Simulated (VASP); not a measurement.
The system is PbSe.

```xyz
2
Lattice="0.0000 3.0620 3.0620 3.0620 0.0000 3.0620 3.0620 3.0620 0.0000" Properties=species:S:1:pos:R:3 pbc="T T T"
Pb    0.0000    0.0000    0.0000
Se    3.0620    3.0620    3.0620
```

| Item | Value |
| --- | --- |
| Program | VASP 6.6.1 |
| Task | relaxation of cell and atoms |
| Functional | PBE |
| Potentials or basis | VASP PAW PBE potentials, release 64 (Pb_d, Se) |
| Cutoff | 500 eV |
| k mesh | 8 × 8 × 8 |
| Occupations | gaussian, width 0.01 eV |
| Spin | no spin polarisation |

At the start: pressure 2.3 GPa; volume 28.71 Å³/atom.

Problem. Where does the relaxation end?

Solution. Over 3 steps the energy falls by 9.3 meV/atom and the volume is 30.04 Å³/atom (+4.6 %); space group Fm-3m (No. 225, to 0.1 Å) before and after.

Step by step:
| step | energy change (eV) | largest force (eV/Å) | pressure (GPa) | volume (Å³) |
| --- | --- | --- | --- | --- |
| 1 | 0.0000 | 0.0000 | 2.34 | 57.42 |
| 2 | -0.0168 | 0.0000 | -0.66 | 60.97 |
| 3 | -0.0186 | 0.0000 | 0.00 | 60.07 |

Final structure:
```
Pb Se
1.0
     0.00000    3.10852    3.10852
     3.10852    0.00000    3.10852
     3.10852    3.10852    0.00000
Pb Se
1 1
Direct
  0.00000 0.00000 0.00000
  0.50000 0.50000 0.50000
```

Time and hardware: the PBE cell relaxation behind this (2 atoms in its input) took 33 s on one MPI rank of Intel Xeon 8481C. The command was `mpirun -np 1 vasp_std > vasp.out`. The host was shared, so the time is rough.
